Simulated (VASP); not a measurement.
# Al4B3P (P6/mmm) in VASP: relaxation of cell and atoms with PBE

Aim: the relaxation of cell and atoms of Al4B3P with PBE.

Everything below comes from runs of VASP 6.6.1. Logs are shortened: lines on timing, memory, paths and dates and some standing lists are left out, and cuts for length are marked.

### 1 The cell of the first run

It takes space group P6/mmm (No. 191, hexagonal). Conventional cell: a = 5.124 Å, b = 5.124 Å, c = 5.470 Å, α = 90.00°, β = 90.00°, γ = 120.00°. Within 3.4 Å of Al (site symmetry mmm) lie 6 Al at 2.56 Å and 2 B at 2.73 Å. Within 3.4 Å of Al (site symmetry 6/mmm) lie 6 Al at 2.56 Å and 2 P at 2.73 Å. Within 3.4 Å of B (site symmetry mmm) lie 4 B at 2.56 Å and 2 P at 2.56 Å and 2 Al at 2.73 Å. Within 3.4 Å of P (site symmetry 6/mmm) lie 6 B at 2.56 Å and 2 Al at 2.73 Å.

The cell was generated, and may not be a known phase.

### 2 Relaxation of cell and atoms, PBE

The input, INCAR:

```
PREC = Accurate
ENCUT = 500
EDIFF = 1E-7
ISMEAR = 0
SIGMA = 0.2
LREAL = F
LASPH = T
NELM = 120
ALGO = Normal
ISIF = 3
LWAVE = F
LCHARG = F
GGA = PE
IBRION = 2
NSW = 36
EDIFFG = -0.08
GGA_COMPAT = F
NELMIN = 4
```

The input, KPOINTS:

```
regular mesh
0
Gamma
  4 4 3
```

The input, POSCAR:

```
Al4B3P
1.0
    5.1240062900      0.0000000000      0.0000000000
   -2.5620031400      4.4375196100      0.0000000000
    0.0000000000      0.0000000000      5.4696026600
Al B P
4 3 1
Direct
    0.5000000000      0.0000000000      0.0000000000
    0.0000000000      0.5000000000      0.0000000000
    0.5000000000      0.5000000000      0.0000000000
    0.0000000000      0.0000000000      0.0000000000
    0.5000000000      0.0000000000      0.5000000000
    0.0000000000      0.5000000000      0.5000000000
    0.5000000000      0.5000000000      0.5000000000
    0.0000000000      0.0000000000      0.5000000000
```

Potentials or basis: VASP PAW PBE potentials, release 64 (Al, B, P).

Run with:

```sh
cat potpaw_PBE.64/Al/POTCAR potpaw_PBE.64/B/POTCAR potpaw_PBE.64/P/POTCAR > POTCAR
mpirun -np 1 vasp_std > vasp.out
```

OUTCAR:

```text
PREC = Accurate
   ENCUT = 500
   EDIFF = 1E-7
   ISMEAR = 0
   LREAL = F
   LASPH = T
   NELM = 120
   ISIF = 3
   GGA = PE
   IBRION = 2
   NSW = 36
   EDIFFG = -0.08
   NELMIN = 4

 ion  position               nearest neighbor table
   1  0.500  0.000  0.000-   3 2.56   3 2.56   2 2.56   2 2.56   4 2.56   4 2.56   5 2.73   5 2.73

   2  0.000  0.500  0.000-   4 2.56   4 2.56   1 2.56   1 2.56   3 2.56   3 2.56   6 2.73   6 2.73

   3  0.500  0.500  0.000-   1 2.56   1 2.56   4 2.56   4 2.56   2 2.56   2 2.56   7 2.73   7 2.73

   4  0.000  0.000  0.000-   2 2.56   2 2.56   3 2.56   3 2.56   1 2.56   1 2.56   8 2.73   8 2.73

   5  0.500  0.000  0.500-   8 2.56   8 2.56   1 2.73   1 2.73
   6  0.000  0.500  0.500-   8 2.56   8 2.56   2 2.73   2 2.73
   7  0.500  0.500  0.500-   8 2.56   8 2.56   3 2.73   3 2.73
   8  0.000  0.000  0.500-   6 2.56   6 2.56   7 2.56   7 2.56   5 2.56   5 2.56   4 2.73   4 2.73

  LATTYP: Found a hexagonal cell.
 ALAT       =     5.1240062900
 C/A-ratio  =     1.0674465156

  Lattice vectors:

 A1 = (   5.1240062900,   0.0000000000,   0.0000000000)
 A2 = (  -2.5620031400,   4.4375196100,   0.0000000000)
 A3 = (   0.0000000000,   0.0000000000,   5.4696026600)

Analysis of symmetry for initial positions (statically):
=====================================================================
 Subroutine PRICEL returns:
 Original cell was already a primitive cell.

 Routine SETGRP: Setting up the symmetry group for a
 hexagonal supercell.

 Subroutine GETGRP returns: Found 24 space group operations
 (whereof 24 operations were pure point group operations)
 out of a pool of 24 trial point group operations.

The static configuration has the point symmetry D_6h.

Analysis of symmetry for dynamics (positions and initial velocities):
=====================================================================
 Subroutine PRICEL returns:
 Original cell was already a primitive cell.

 Routine SETGRP: Setting up the symmetry group for a
 hexagonal supercell.

 Subroutine GETGRP returns: Found 24 space group operations
 (whereof 24 operations were pure point group operations)
 out of a pool of 24 trial point group operations.

The dynamic configuration has the point symmetry D_6h.

 Subroutine INISYM returns: Found 24 space group operations
 (whereof 24 operations are pure point group operations),
[... 77 lines left out ...]
   dimension x,y,z NGXF=    80 NGYF=   80 NGZF=   80
   ions per type =               4   3   1
   NGX,Y,Z   is equivalent  to a cutoff of  12.98, 12.98, 12.16 a.u.
   NGXF,Y,Z  is equivalent  to a cutoff of  25.96, 25.96, 24.32 a.u.
 SYSTEM =  unknown system
   PREC   = accura    normal or accurate (medium, high low for compatibility)
   ISTART =      0    job   : 0-new  1-cont  2-samecut
   ICHARG =      2    charge: 1-file 2-atom 10-const
   ISPIN  =      1    spin polarized calculation?
   LNONCOLLINEAR =      F non collinear calculations
   LSORBIT =      F    spin-orbit coupling
   LASPH  =      T    aspherical Exc in radial PAW
   ENCUT  =  500.0 eV  36.75 Ry    6.06 a.u.   9.34  9.34  9.97*2*pi/ulx,y,z
   NELM   =    120;   NELMIN=  4; NELMDL= -5     # of ELM steps
   EDIFF  = 0.1E-06   stopping-criterion for ELM
   LREAL  =      F    real-space projection
   EDIFFG = -.8E-01   stopping-criterion for IOM
   NSW    =     36    number of steps for IOM
   IBRION =      2    ionic relax: 0-MD 1-quasi-New 2-CG
   NFREE  =      1    steps in history (QN), initial steepest desc. (CG)
   ISIF   =      3    stress and relaxation
   ISYM   =      2    0-nonsym 1-usesym 2-fastsym
   POTIM  = 0.5000    time-step for ionic-motion
   TEBEG  =    0.0;   TEEND  =   0.0 temperature during run
   PSTRESS=    0.0 pullay stress
   NELECT =      26.0000    total number of electrons
   NUPDOWN=      -1.0000    fix difference up-down
   EMIN   =  10.00;   EMAX   =-10.00  energy-range for DOS
   EFERMI =   0.00;   METHOD = LEGACY
   ISMEAR =     0;   SIGMA  =   0.20  broadening in eV -4-tet -1-fermi 0-gaus
   EFERMI_NEDOS =   21; number of points for ismear=-14 and -15
   IALGO  =     38    algorithm
   IMIX   =      4    mixing-type and parameters
     AMIX     =   0.40;   BMIX     =  1.00
     AMIX_MAG =   1.60;   BMIX_MAG =  1.00
  volume/ion in A,a.u.               =      15.55       104.91
  Fermi-wavevector in a.u.,A,eV,Ry     =   0.971622  1.836099 12.844573  0.944049
  Thomas-Fermi vector in A             =   2.101854
   LORBIT       =      0    0 simple, 1 ext, 2 COOP (PROOUT), +10 PAW based schemes
   GGA     = PE    functional components
   LHFCALC =     F    Hartree Fock is set to
   AEXX    =    0.0000 exact exchange contribution
   IVDW    =     0    specifies the selected vdW correction
   LEPSILON=     F    determine dielectric tensor
   LRPA    =     F    only Hartree local field effects (RPA)
 conjugate gradient relaxation of ions
 non-spin polarized calculation
 Gauss-broadening in eV      SIGMA  =   0.20
  energy-cutoff  :      500.00
  volume of cell :      124.37
 maximum number of plane-waves:      3170
 NGX is ok and might be reduce to    40

--------------------------------------- Ionic step        1  -------------------------------------------

 number of electron      25.9999999 magnetization

 Free energy of the ion-electron system (eV)
  ---------------------------------------------------
  ext. energy  EPLUGINS =         0.00000000
  ---------------------------------------------------
  free energy    TOTEN  =       -30.25043873 eV

  energy without entropy =      -30.15441426  energy(sigma->0) =      -30.20242649

------------------------ aborting loop because EDIFF is reached ----------------------------------------

  FORCE on cell =-STRESS in cart. coord.  units (eV):
  Direction    XX          YY          ZZ          XY          YZ          ZX
  --------------------------------------------------------------------------------------
  -------------------------------------------------------------------------------------
  Total        1.2816951      1.2816951    -14.5478588      0.0000000      0.0000000      0.0000000
  in kB       16.5116163     16.5116163   -187.4148253      0.0000000      0.0000000      0.0000000
  external PRESSURE =     -51.4638642 kB  Pullay stress =       0.0000000 kB
[... 197 lines left out ...]
--------------------------------------- Ionic step        6  -------------------------------------------

 number of electron      26.0000000 magnetization

 Free energy of the ion-electron system (eV)
  ---------------------------------------------------
  ext. energy  EPLUGINS =         0.00000000
  ---------------------------------------------------
  free energy    TOTEN  =       -31.64391216 eV

  energy without entropy =      -31.57850524  energy(sigma->0) =      -31.61120870

 E-fermi :   6.1816     XC(G=0): -10.4081

 val. band max:        6.1093490677   @ k =   0.0000   0.0000   0.0000
 cond. band min:       6.3766013149   @ k =   0.0000   0.0000   0.0000
 fundamental gap:      0.2672522472
 Fermi energy:         6.1815785459

 k-point     1 :       0.0000    0.0000    0.0000
  band No.  band energies     occupation
      1      -5.9401      2.00000
      2      -1.3069      2.00000
      3       0.9543      2.00000
      4       1.0032      2.00000
      5       1.1601      2.00000
      6       1.1601      2.00000
[... 192 lines left out ...]
  FREE ENERGIE OF THE ION-ELECTRON SYSTEM (eV)
  ---------------------------------------------------
  free  energy   TOTEN  =       -31.6439121634 eV

  energy  without entropy=      -31.5785052407  energy(sigma->0) =      -31.61120870

 reached required accuracy - stopping structural energy minimisation
```

OSZICAR:

```text
N       E                     dE             d eps       ncg     rms          rms(c)
DAV:   1     0.458237700862E+02    0.45824E+02   -0.95759E+03   288   0.113E+03
DAV:   2    -0.267205174988E+02   -0.72544E+02   -0.70319E+02   386   0.151E+02
DAV:   3    -0.306595453345E+02   -0.39390E+01   -0.38523E+01   366   0.336E+01
[... 63 lines left out ...]
DAV:   6    -0.316439133892E+02    0.33593E-05   -0.25294E-05   338   0.277E-02    0.151E-02
DAV:   7    -0.316439118920E+02    0.14971E-05   -0.12442E-06   366   0.638E-03    0.338E-03
DAV:   8    -0.316439120244E+02   -0.13240E-06   -0.91150E-08   166   0.169E-03    0.187E-03
DAV:   9    -0.316439121382E+02   -0.11377E-06   -0.47579E-08   156   0.112E-03    0.271E-04
DAV:  10    -0.316439121634E+02   -0.25231E-07   -0.99322E-09   154   0.613E-04
   6 F= -.31643912E+02 E0= -.31611209E+02  d E =-.226227E-01
```

CONTCAR:

```text
Al4B3P
   1.00000000000000
     5.2555137118358308    0.0000000001509242    0.0000000000000000
    -2.6277568506588862    4.5514083775301826    0.0000000000000000
     0.0000000000000000    0.0000000000000000    4.7229310724243208
  Al              B               P
     4     3     1
Direct
     0.5000000000000000    0.0000000000000000    1.0000000000000000
     0.0000000000000000    0.5000000000000000    0.0000000000000000
     0.5000000000000000    0.5000000000000000    0.0000000000000000
     1.0000000000000000    1.0000000000000000    0.0000000000000000
     0.5000000000000000    1.0000000000000000    0.5000000000000000
     1.0000000000000000    0.5000000000000000    0.5000000000000000
     0.5000000000000000    0.5000000000000000    0.5000000000000000
     1.0000000000000000    0.0000000000000000    0.5000000000000000

  0.00000000E+00  0.00000000E+00  0.00000000E+00
  0.00000000E+00  0.00000000E+00  0.00000000E+00
  0.00000000E+00  0.00000000E+00  0.00000000E+00
  0.00000000E+00  0.00000000E+00  0.00000000E+00
  0.00000000E+00  0.00000000E+00  0.00000000E+00
  0.00000000E+00  0.00000000E+00  0.00000000E+00
  0.00000000E+00  0.00000000E+00  0.00000000E+00
  0.00000000E+00  0.00000000E+00  0.00000000E+00
```

It took 79 s on 1 thread of Intel Xeon 8481C, shared host; peak memory 0.24 GiB.

What came out:

```
Free energy                           : -31.6439 eV
Relaxed volume                        : 14.12 Å³/atom
Relaxed cell                          : a = 5.256 Å, b = 5.256 Å, c = 4.723 Å, α = 90.00°, β = 90.00°, γ = 120.00°
Space group after relaxing (to 0.1 Å) : P6/mmm (No. 191)
Energy gained by relaxing             : 174.2 meV/atom
Ionic steps                           : 6
Pressure after relaxing               : -0.1 GPa
Band gap on the k mesh                : zero (bands 13 and 14 overlap by 2.27 eV)
```

Stress tensor (GPa, compression positive):
```
-0.25  0.00  0.00
 0.00 -0.25  0.00
 0.00  0.00  0.20
```

Step by step:
| step | energy change (eV) | largest force (eV/Å) | pressure (GPa) | volume (Å³) |
| --- | --- | --- | --- | --- |
| 1 | 0.0000 | 0.0000 | -5.15 | 124.37 |
| 2 | -1.1073 | 0.0000 | -2.20 | 115.22 |
| 3 | -1.3493 | 0.0000 | 3.65 | 108.84 |
| 4 | -1.3705 | 0.0000 | 1.84 | 110.40 |
| 5 | -1.3709 | 0.0000 | 2.16 | 110.11 |
| 6 | -1.3935 | 0.0000 | -0.10 | 112.97 |

Final structure:
```xyz
8
Lattice="5.2555 0.0000 0.0000 -2.6278 4.5514 0.0000 0.0000 0.0000 4.7229" Properties=species:S:1:pos:R:3 pbc="T T T"
Al    2.6278    0.0000    4.7229
Al   -1.3139    2.2757    0.0000
Al    1.3139    2.2757    0.0000
Al    2.6278    4.5514    0.0000
B     0.0000    4.5514    2.3615
B     3.9416    2.2757    2.3615
B     1.3139    2.2757    2.3615
P     5.2555    0.0000    2.3615
```

Levels at points of the mesh, in eV from the Fermi level:
| k point | band 12 | band 13 | band 14 | band 15 | band 16 | band 17 |
| --- | --- | --- | --- | --- | --- | --- |
| (0.00, 0.00, 0.00) | -0.31 | -0.07 | -0.07 | 0.20 | 1.07 | 1.78 |
| (0.50, 0.00, 0.00) | -0.87 | -0.51 | -0.18 | -0.11 | 0.25 | 2.38 |

Caveat: the k points lie up to 0.44 Å⁻¹ apart in the final cell, too coarse for converged energies and pressures of a metal.

The gap in the log of VASP goes by the Fermi energy; the results here count the filled bands.